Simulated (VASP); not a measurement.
# AgCl (Fm-3m) in VASP: single point with PBEsol

Aim: the single point of AgCl with PBEsol.

Everything below comes from runs of VASP 6.6.1. Logs are shortened: lines on timing, memory, paths and dates and some standing lists are left out, and cuts for length are marked.

**1. The cell of the first run**

The structure is cubic, space group Fm-3m (No. 225). The conventional cell has a = 5.448 Å, b = 5.448 Å, c = 5.448 Å, α = 90.00°, β = 90.00°, γ = 90.00°. Cl (site symmetry m-3m) has 6 Ag at 2.72 Å within 3.6 Å. Ag (site symmetry m-3m) has 6 Cl at 2.72 Å within 3.6 Å.

**2. Single point, PBEsol**

The input, INCAR:

```
SYSTEM = AgCl
ALGO     = Normal         ! electronic algorithm
EDIFF    = 1E-6           ! SCF threshold, eV
ENCUT    = 400            ! plane-wave cutoff, eV
GGA      = PS             ! functional
GGA_COMPAT= .False.      
ISIF     = 2              ! what is computed and relaxed
ISMEAR   = -1             ! smearing method
LASPH    = .True.         ! aspherical terms in the spheres
LCHARG   = .True.         ! write CHGCAR
LELF     = .True.         ! ELF
LREAL    = .False.        ! projectors in reciprocal space
LVHAR    = .True.       
LWAVE    = .False.        ! write WAVECAR
NBANDS   = 26             ! bands
NELM     = 120            ! most SCF steps
PREC     = Accurate       ! precision mode
SIGMA    = 0.05           ! smearing width, eV
```

The input, KPOINTS:

```
k-points
0
Gamma
  6 6 4
  0 0 0
```

The input, POSCAR:

```
AgCl
1.0
    2.7238740000      2.7238740000      0.0000000000
   -2.7238740000      2.7238740000      0.0000000000
    0.0000000000      0.0000000000      5.4477490000
Cl Ag
2 2
Direct
    0.5000000000      0.5000000000      0.0000000000
    0.0000000000      0.0000000000      0.5000000000
    0.0000000000      0.0000000000      0.0000000000
    0.5000000000      0.5000000000      0.5000000000
```

Potentials or basis: VASP PAW PBE potentials, release 64 (Cl, Ag).

On the command line:

```console
$ cat potpaw_PBE.64/Cl/POTCAR potpaw_PBE.64/Ag/POTCAR > POTCAR
$ mpirun -np 1 vasp_std > vasp.out
```

OUTCAR:

```text
SYSTEM = AgCl
   EDIFF = 1E-6
   ENCUT = 400
   GGA = PS
   ISIF = 2
   ISMEAR = -1
   LASPH = .True.
   LREAL = .False.
   NELM = 120
   PREC = Accurate

 ion  position               nearest neighbor table
   1  0.500  0.500  0.000-   3 2.72   3 2.72   3 2.72   3 2.72   4 2.72   4 2.72
   2  0.000  0.000  0.500-   4 2.72   4 2.72   4 2.72   4 2.72   3 2.72   3 2.72
   3  0.000  0.000  0.000-   1 2.72   1 2.72   1 2.72   1 2.72   2 2.72   2 2.72
   4  0.500  0.500  0.500-   2 2.72   2 2.72   2 2.72   2 2.72   1 2.72   1 2.72

  LATTYP: Found a simple tetragonal cell.
 ALAT       =     3.8521395530
 C/A-ratio  =     1.4142138220

  Lattice vectors:

 A1 = (   2.7238740000,   2.7238740000,   0.0000000000)
 A2 = (  -2.7238740000,   2.7238740000,   0.0000000000)
 A3 = (   0.0000000000,   0.0000000000,   5.4477490000)

Analysis of symmetry for initial positions (statically):
=====================================================================
 Subroutine PRICEL returns following result:

  LATTYP: Found a face centered cubic cell.
 ALAT       =     5.4477485000

  Lattice vectors:

 A1 = (   0.0000000000,  -2.7238740000,  -2.7238745000)
 A2 = (   2.7238740000,   0.0000000000,  -2.7238745000)
 A3 = (   2.7238740000,  -2.7238740000,  -0.0000000000)

   2 primitive cells build up your supercell.

 Routine SETGRP: Setting up the symmetry group for a
 simple tetragonal supercell.

 Subroutine GETGRP returns: Found 16 space group operations
 (whereof 16 operations were pure point group operations)
 out of a pool of 16 trial point group operations.

The static configuration has the point symmetry D_4h.

Analysis of symmetry for dynamics (positions and initial velocities):
=====================================================================
 Subroutine PRICEL returns following result:

  LATTYP: Found a face centered cubic cell.
 ALAT       =     5.4477485000

  Lattice vectors:

 A1 = (   0.0000000000,  -2.7238740000,  -2.7238745000)
 A2 = (   2.7238740000,   0.0000000000,  -2.7238745000)
 A3 = (   2.7238740000,  -2.7238740000,  -0.0000000000)

   2 primitive cells build up your supercell.

 Routine SETGRP: Setting up the symmetry group for a
 simple tetragonal supercell.

 Subroutine GETGRP returns: Found 16 space group operations
 (whereof 16 operations were pure point group operations)
 out of a pool of 16 trial point group operations.

[... 97 lines left out ...]
   LASPH  =      T    aspherical Exc in radial PAW
   ENCUT  =  400.0 eV  29.40 Ry    5.42 a.u.   6.28  6.28  8.88*2*pi/ulx,y,z
   NELM   =    120;   NELMIN=  2; NELMDL= -5     # of ELM steps
   EDIFF  = 0.1E-05   stopping-criterion for ELM
   LREAL  =      F    real-space projection
   EDIFFG = 0.1E-04   stopping-criterion for IOM
   NSW    =      0    number of steps for IOM
   IBRION =     -1    ionic relax: 0-MD 1-quasi-New 2-CG
   NFREE  =      0    steps in history (QN), initial steepest desc. (CG)
   ISIF   =      2    stress and relaxation
   ISYM   =      2    0-nonsym 1-usesym 2-fastsym
   POTIM  = 0.5000    time-step for ionic-motion
   TEBEG  =    0.0;   TEEND  =   0.0 temperature during run
   PSTRESS=    0.0 pullay stress
   NELECT =      36.0000    total number of electrons
   NUPDOWN=      -1.0000    fix difference up-down
   EMIN   =  10.00;   EMAX   =-10.00  energy-range for DOS
   EFERMI =   0.00;   METHOD = LEGACY
   ISMEAR =    -1;   SIGMA  =   0.05  broadening in eV -4-tet -1-fermi 0-gaus
   EFERMI_NEDOS =   21; number of points for ismear=-14 and -15
   IALGO  =     38    algorithm
   IMIX   =      4    mixing-type and parameters
     AMIX     =   0.40;   BMIX     =  1.00
     AMIX_MAG =   1.60;   BMIX_MAG =  1.00
  volume/ion in A,a.u.               =      20.21       136.38
  Fermi-wavevector in a.u.,A,eV,Ry     =   1.250169  2.362476 21.264842  1.562922
  Thomas-Fermi vector in A             =   2.384175
   LORBIT       =      0    0 simple, 1 ext, 2 COOP (PROOUT), +10 PAW based schemes
   GGA     = PS    functional components
   LHFCALC =     F    Hartree Fock is set to
   AEXX    =    0.0000 exact exchange contribution
   IVDW    =     0    specifies the selected vdW correction
   LEPSILON=     F    determine dielectric tensor
   LRPA    =     F    only Hartree local field effects (RPA)
 non-spin polarized calculation
  energy-cutoff  :      400.00
  volume of cell :       80.84
 maximum number of plane-waves:      1508
 NGX is ok and might be reduce to    28

 number of electron      36.0000009 magnetization

 Free energy of the ion-electron system (eV)
  ---------------------------------------------------
  ext. energy  EPLUGINS =         0.00000000
  ---------------------------------------------------
  free energy    TOTEN  =       -12.12342662 eV

  energy without entropy =      -12.12339083  energy(sigma->0) =      -12.12340873

 E-fermi :   4.8475     XC(G=0): -10.4991

 val. band max:        4.4165167886   @ k =   0.5000   0.0000   0.5000
 cond. band min:       5.1374830596   @ k =   0.0000   0.0000   0.0000
 fundamental gap:      0.7209662710
 Fermi energy:         4.8475406574

 k-point     1 :       0.0000    0.0000    0.0000
  band No.  band energies     occupation
      1     -11.1019      2.00000
      2     -10.5589      2.00000
      3      -0.3847      2.00000
      4       1.0336      2.00000
      5       1.0336      2.00000
      6       1.3168      2.00000
[... 685 lines left out ...]
     25      11.8392      0.00000
     26      11.8392      0.00000

 [... further k-points ...]

------------------------ aborting loop because EDIFF is reached ----------------------------------------

  FORCE on cell =-STRESS in cart. coord.  units (eV):
  Direction    XX          YY          ZZ          XY          YZ          ZX
  --------------------------------------------------------------------------------------
  -------------------------------------------------------------------------------------
  Total       -0.1203968     -0.1203968     -0.1289947      0.0000000     -0.0000000     -0.0000000
  in kB       -2.3861864     -2.3861864     -2.5565918      0.0000000     -0.0000000     -0.0000000
  external PRESSURE =      -2.4429882 kB  Pullay stress =       0.0000000 kB

 VOLUME and BASIS-vectors are now :
 -----------------------------------------------------------------------------
  energy-cutoff  :      400.00
  volume of cell :       80.84
      direct lattice vectors                 reciprocal lattice vectors
     2.723874000  2.723874000  0.000000000     0.183562088  0.183562088  0.000000000
    -2.723874000  2.723874000  0.000000000    -0.183562088  0.183562088  0.000000000
     0.000000000  0.000000000  5.447749000     0.000000000  0.000000000  0.183562055

 POSITION                                       TOTAL-FORCE (eV/Angst)
 -----------------------------------------------------------------------------------
      0.00000      2.72387      0.00000         0.000000     -0.000000      0.000000
      0.00000      0.00000      2.72387        -0.000000      0.000000      0.000000
      0.00000      0.00000      0.00000        -0.000000      0.000000      0.000000
      0.00000      2.72387      2.72387         0.000000     -0.000000     -0.000000
 -----------------------------------------------------------------------------------
    total drift:                               -0.000000      0.000000      0.000000

  FREE ENERGIE OF THE ION-ELECTRON SYSTEM (eV)
  ---------------------------------------------------
  free  energy   TOTEN  =       -12.1234266247 eV

  energy  without entropy=      -12.1233908342  energy(sigma->0) =      -12.12340873
```

stdout:

```text
POSCAR found type information on POSCAR ClAg
 POSCAR found :  2 types and       4 ions
 scaLAPACK will be used
 -----------------------------------------------------------------------------
|                                                                             |
|                                                                             |
|     You enforced a specific xc type in the INCAR file but a different       |
|     I HOPE YOU KNOW WHAT YOU ARE DOING!                                     |
|                                                                             |
 -----------------------------------------------------------------------------

 LDA part: xc-table for (Slater+PW92), standard interpolation
 POSCAR, INCAR and KPOINTS ok, starting setup
 FFT: planning ... GRIDC
 FFT: planning ... GRID_SOFT
 FFT: planning ... GRID
 WAVECAR not read
 entering main loop
```

Wall time 32 s (1 thread of Intel Xeon 8481C, shared host); peak memory 0.19 GiB.

Results:

```yaml
Free_energy: -12.1234 eV
Pressure: -0.2 GPa
Band_gap_on_the_k_mesh: 0.72 eV
```

Levels at points of the mesh, in eV from the valence-band top:
```tsv
k point	band 14	band 15	band 16	band 17	band 18	band 19	band 20	band 21	band 22	band 23
(0.00, 0.00, 0.00)	-2.56	-2.45	-2.14	-2.14	-2.02	0.72	2.14	7.78	8.64	10.73
(0.50, 0.00, 0.00)	-1.85	-1.81	-1.81	-0.08	-0.08	4.96	4.96	5.81	5.81	7.56
(0.50, 0.50, 0.00)	-2.14	-2.14	-2.14	-2.02	-2.02	2.14	2.14	7.78	7.78	8.64
(0.00, 0.00, 0.50)	-1.94	-1.94	-1.94	-1.49	-1.49	3.42	3.42	7.24	7.24	8.54
(0.50, 0.00, 0.50)	-1.94	0.00	0.00	0.00	0.00	3.88	3.88	6.74	6.74	7.42
(0.50, 0.50, 0.50)	-2.14	-2.13	-2.13	-1.35	-1.35	4.17	4.17	7.73	7.73	7.73
```

Caveat: semilocal functionals underestimate gaps, and a narrow one can read as zero; the PAW data sets were made with another functional, which shifts forces and pressure a little. A k mesh can miss the band edges.
